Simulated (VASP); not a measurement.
Set up this calculation in VASP 6.6.1, as the native input.

* Task: single point
* Functional: LDA
* Potentials or basis: VASP PAW LDA potentials, release 64 (Zn, Ga_d)
* Cutoff: 500 eV
* k mesh: 6 × 6 × 6
* Occupations: fermi-dirac, width 0.1 eV
* Spin: no spin polarisation
* Dipole correction: no
* Further INCAR settings: ALGO = Normal; EDIFF = 1e-06; NBANDS = 34

The structure of ZnGa3 lies in POSCAR:

```
ZnGa3
1.0
    4.0708620000      0.0000000000      0.0000000000
    0.0000000000      4.0708620000      0.0000000000
    0.0000000000      0.0000000000      4.0708620000
Zn Ga
1 3
Direct
    0.0000000000      0.0000000000      0.0000000000
    0.0000000000      0.5000000000      0.5000000000
    0.5000000000      0.0000000000      0.5000000000
    0.5000000000      0.5000000000      0.0000000000
```

The input as run:

INCAR

```
  PREC = Accurate
  ENCUT = 500
  EDIFF = 1E-6
  ISMEAR = -1
  SIGMA = 0.1
  LREAL = F
  LASPH = T
  NELM = 120
  ALGO = Normal
  ISIF = 2
  LWAVE = F
  LCHARG = F
  GGA = CA
  NBANDS = 34
  GGA_COMPAT = F
```

KPOINTS

```
Automatic mesh
0
Gamma
  6 6 6
```

Potentials or basis: VASP PAW LDA potentials, release 64 (Zn, Ga_d).

The run is started by

```bash
$ cat potpaw_LDA.64/Zn/POTCAR potpaw_LDA.64/Ga_d/POTCAR > POTCAR
$ mpirun -np 1 vasp_std > vasp.out
```

It gave:

```yaml
Pressure: -2.1 GPa
Band_gap_on_the_k_mesh: zero (an odd number of electrons rules out a gap without spin polarisation)
```

Run time: 48 s on 1 thread of Intel Xeon 8481C, with other jobs on the host, peak memory 0.17 GiB.
